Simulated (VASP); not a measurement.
Input of a VASP 6.6.1 run:

Contents of INCAR:

```
ALGO = Normal
EDIFF = 1E-6
ENCUT = 520
GGA = PE
ISIF = 2
ISMEAR = 0
LASPH = T
LCHARG = T
LELF = T
LREAL = F
LVHAR = T
LWAVE = F
NBANDS = 66
NELM = 100
PREC = Accurate
SIGMA = 0.02
```

The input KPOINTS:

```
k-points
0
Gamma
  12 12 2
```

The input POSCAR:

```
GaN
1.0
    3.2168424777      0.0000000000      0.0000000000
   -1.6084212389      2.7858673057      0.0000000000
    0.0000000000      0.0000000000     15.7475127048
Ga N
6 6
Direct
    0.0000000000      0.0000000000      0.1875310002
    0.0000000000      0.0000000000      0.6875310002
    0.3333333333      0.6666666667      0.5207133667
    0.6666666667      0.3333333333      0.0207133667
    0.3333333333      0.6666666667      0.8539848843
    0.6666666667      0.3333333333      0.3539848843
    0.0000000000      0.0000000000      0.3126455688
    0.0000000000      0.0000000000      0.8126455688
    0.3333333333      0.6666666667      0.9792095268
    0.6666666667      0.3333333333      0.4792095268
    0.3333333333      0.6666666667      0.6459156533
    0.6666666667      0.3333333333      0.1459156533
```

Potentials or basis: VASP PAW PBE potentials, release 64 (Ga_d, N).

Run with:

```bash
$ cat potpaw_PBE.64/Ga_d/POTCAR potpaw_PBE.64/N/POTCAR > POTCAR
$ mpirun -np 1 vasp_std > vasp.out
```

Question: Estimate the pressure.

Answer: 0.1 GPa.

Question: Estimate the band gap on the k mesh.

Answer: 1.60 eV.

The PBE single point behind this (12 atoms in its input) needed 11 min of wall time on one MPI rank of Intel Xeon (Emerald Rapids). The host was shared with other jobs.
